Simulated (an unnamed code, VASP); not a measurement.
# Si2C in VASP and in the unnamed code

```
C Si
1.0
     3.38105    0.00000    0.00000
    -1.69052    2.92808    0.00000
     0.00000    0.00000    3.58646
C Si
1 2
Direct
  0.00000 0.00000 0.00000
  0.33330 0.66670 0.50000
  0.66660 0.33330 0.50000
```

Alike in both runs: task single point; functional r2SCAN; k mesh 9 × 9 × 7; occupations fermi-dirac, width 0.0104 eV; no spin polarisation.

```csv
,VASP,unnamed code
version,VASP 6.6.1,unnamed code
potentials or method,"VASP PAW PBE potentials, release 64 (C, Si), cutoff 660 eV",PAW plane waves
valence electrons in the cell,12,12
```

```csv
,VASP,unnamed code,unnamed code less VASP
rms of the force components (eV/Å),0.004,0.000,-0.0042
```

VASP's potentials were made for PBE, not for r2SCAN. Atom by atom the forces differ by 0.004 eV/Å (rms over components). The unnamed code's warnings: structure snapped to symmetry.
